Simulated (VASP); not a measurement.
The system is TiSe2.

```
Se Ti
1.0
     3.58253    0.00000    0.00000
    -1.79127    3.10256    0.00000
     0.00000    0.00000    6.08301
Se Ti
2 1
Direct
  0.66667 0.33333 0.74480
  0.33333 0.66667 0.25520
  0.00000 0.00000 0.00000
```

Base run:

| Property | Result |
| --- | --- |
| Program | VASP 6.6.1 |
| Functional | BLYP |
| Potentials or basis | VASP PAW PBE potentials, release 64 (Se, Ti_sv) |
| Cutoff | 500 eV |
| k mesh | 9 × 9 × 5 |
| Occupations | fermi-dirac, width 0.05 eV |
| Spin | no spin polarisation |

Its results: band gap on the k mesh zero (bands 12 and 13 overlap by 0.45 eV); pressure 2.7 GPa; largest force 0.160 eV/Å.

Task: The run is repeated on the same cell with these changes: functional from BLYP to LDA; potentials or basis from VASP PAW PBE potentials, release 64 (Se, Ti_sv) to VASP PAW LDA potentials, release 64 (Se, Ti_sv). What comes out?

Result: Band gap on the k mesh zero (bands 12 and 13 overlap by 0.55 eV); pressure -7.3 GPa; largest force 0.604 eV/Å.

Caveats: the PAW data sets were made with another functional, which shifts forces and pressure a little (at least some runs); this functional lacks dispersion, which binds the layers, so the pressure and a relaxed spacing across them are unreliable (at least some runs); the cell stands under tension (at least some runs).

Wall time of the runs with 3 atoms in the input: BLYP single point, 52 s on one MPI rank of AMD EPYC 9R45 (Zen 5); LDA single point, 93 s on one MPI rank of Intel Xeon 8259CL. Launch command: `mpirun -np 1 vasp_std > vasp.out`. The times give a sense of scale, and aren't a controlled comparison. The hosts were shared, so the times are rough.
